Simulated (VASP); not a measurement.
Wanted: the native input for a VASP 6.6.1 run.

| Item | Value |
| --- | --- |
| Task | single point |
| Functional | PBE |
| Potentials or basis | VASP PAW PBE potentials, release 64 (Cr_pv) |
| Cutoff | 520 eV |
| k mesh | 26 × 26 × 26 |
| Occupations | gaussian, width 0.15 eV |
| Spin | no spin polarisation |
| Dipole correction | no |
| Further INCAR settings | ALGO = Fast; EDIFF = 1e-07; NBANDS = 12 |

The structure of Cr lies in POSCAR:

```
Cr
1.0
   -1.4186886743      1.4186886743      1.4896231080
    1.4186886743     -1.4186886743      1.4896231080
    1.4186886743      1.4186886743     -1.4896231080
Cr
1
Direct
    0.0000000000      0.0000000000      0.0000000000
```

This cell differs from its parent crystal: ratio of the length along z to the lengths across it x 1.05, volume and fractional coordinates fixed.

The input as run:

INCAR

```
SYSTEM = Cr
PREC     = Accurate       ! precision mode
ENCUT    = 520            ! plane-wave cutoff, eV
EDIFF    = 1E-7           ! SCF threshold, eV
ISMEAR   = 0              ! smearing method
SIGMA    = 0.15           ! smearing width, eV
LREAL    = .FALSE.        ! projectors in reciprocal space
LASPH    = .TRUE.         ! aspherical terms in the spheres
NELM     = 100            ! most SCF steps
ALGO     = Fast           ! electronic algorithm
ISIF     = 2              ! what is computed and relaxed
LWAVE    = .FALSE.        ! write WAVECAR
LCHARG   = .FALSE.        ! write CHGCAR
GGA      = PE             ! functional
NBANDS   = 12             ! bands
```

KPOINTS

```
regular mesh
0
G
  26 26 26
  0 0 0
```

Potentials or basis: VASP PAW PBE potentials, release 64 (Cr_pv).

Command:

```sh
$ cat potpaw_PBE.64/Cr_pv/POTCAR > POTCAR
$ mpirun -np 1 vasp_std > vasp.out
```

Results of the run:

| Quantity | Value |
| --- | --- |
| Pressure | -9.0 GPa |
| Band gap on the k mesh | zero (band 6 reaches 12.71 eV, above the bottom of band 7 at 9.80 eV) |

Caveat: the run has no spin polarisation.

Run time: 100 s on 1 thread of Intel(R) Xeon(R) Platinum 8488C (Sapphire Rapids) (shared host), peak memory 0.29 GiB.
